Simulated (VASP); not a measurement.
The system is K3Pd.

```
CELL_PARAMETERS angstrom
5.44501 0.00000 0.00000
0.00000 5.44501 0.00000
0.00000 0.00000 5.44501
ATOMIC_POSITIONS crystal
K 0.50000 0.50000 0.00000
K 0.50000 0.00000 0.50000
K 0.00000 0.50000 0.50000
Pd 0.00000 0.00000 0.00000
```

| Property | Result |
| --- | --- |
| Program | VASP 6.6.1 |
| Task | relaxation of cell and atoms |
| Functional | LDA |
| Potentials or basis | VASP PAW LDA potentials, release 64 (K_sv, Pd) |
| Cutoff | 500 eV |
| k mesh | 4 × 4 × 4 |
| Occupations | methfessel-paxton, width 0.05 eV |
| Spin | no spin polarisation |

At the start: pressure -1.7 GPa; volume 40.36 Å³/atom.

Question: Where does the relaxation end?

Answer: Over 4 steps the energy falls by 45.7 meV/atom and the volume is 32.84 Å³/atom (-18.6 %); space group Pm-3m (No. 221, to 0.1 Å) before and after.

The path:
```
step  energy change (eV)  largest force (eV/Å)  pressure (GPa)  volume (Å³)
   1              0.0000                0.0000           -1.70       161.43
   2             -0.0934                0.0000           -1.33       151.63
   3             -0.1770                0.0000           -0.41       136.86
   4             -0.1829                0.0000            0.09       131.37
```

Final structure:
```cif
data_structure
_symmetry_space_group_name_H-M 'P 1'
_symmetry_Int_Tables_number 1
_cell_length_a 5.0835
_cell_length_b 5.0835
_cell_length_c 5.0835
_cell_angle_alpha 90.000
_cell_angle_beta 90.000
_cell_angle_gamma 90.000
_cell_volume 131.37
loop_
_atom_site_label
_atom_site_type_symbol
_atom_site_fract_x
_atom_site_fract_y
_atom_site_fract_z
_atom_site_occupancy
K1 K 0.50000 0.50000 0.00000 1
K2 K 0.50000 0.00000 0.50000 1
K3 K 0.00000 0.50000 0.50000 1
Pd1 Pd 0.00000 0.00000 0.00000 1
```

Caveat: the volume moved by over 15 % at a fixed basis, so the end points are rough.

Time and hardware: the LDA cell relaxation behind this (4 atoms in its input) took 79 s of wall time on one MPI rank of Intel Xeon 8481C. Launch command: `mpirun -np 1 vasp_std > vasp.out`. The host was shared with other jobs, which can slow a run.
